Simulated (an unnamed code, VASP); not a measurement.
# One calculation of ReP2, two programs

```
Re P
1.0
     2.67049    0.00000    0.00000
    -1.33524    2.31271    0.00000
     0.00000    0.00000    7.31623
Re P
1 2
Direct
  0.00000 0.00000 0.50000
  0.00000 0.00000 0.15935
  0.00000 0.00000 0.84065
```

Alike in both runs: functional PBE; k mesh 6 × 6 × 4; occupations gaussian, width 0.1 eV; no spin polarisation.

The unnamed code relaxed the structure, and its values are those at the end. VASP's run is a single point on that final structure, the one shown.

|  | VASP | unnamed code |
| --- | --- | --- |
| version | VASP 6.6.1 | unnamed code |
| potentials or method | VASP PAW PBE potentials, release 64 (Re, P) | scalar-relativistic, plane waves, PAW |
| plane-wave cutoff (eV) | 520 | 420 |
| valence electrons in the cell | 17 | 25 |

VASP gave:

```
gap on the k mesh at the Fermi level (eV) : none
pressure (GPa)                            : -0.3
rms of the force components (eV/Å)        : 0.014
```

Task: What did the unnamed code give for the same quantities?

Result: gap on the k mesh at the Fermi level (eV): none; pressure (GPa): 0.0; rms of the force components (eV/Å): 0.001.

A gap of «none» marks a metal or a gap that the smearing closes. VASP's potentials hold 17 valence electrons a cell and the unnamed code's 25, so a difference there can come from the potentials and not from the codes.

The k mesh is coarse, so the values compare programs but aren't converged. Neither program's run includes spin-orbit coupling.

Cost of the runs:

|  | unnamed code | VASP |
| --- | --- | --- |
| wall time | 13 s | not given |
| run on | 1 thread | 1 core |
| processor | Intel Xeon 6975P-C (Granite Rapids) | Intel Xeon Platinum 8488C (Sapphire Rapids) |
| launch command | `dft run input.yaml --threads 1 --pin off --max-ram 2560MiB --backend cpu --events-out ev --progress --plain --runs-dir out` | `mpirun -np 1 vasp_std > vasp.out` |

Each time is that of a single run on a shared host, so it is rough. The unnamed code's time covers its whole relaxation, of 17 steps. The unnamed code was a development build. These times show the scale of the cost.
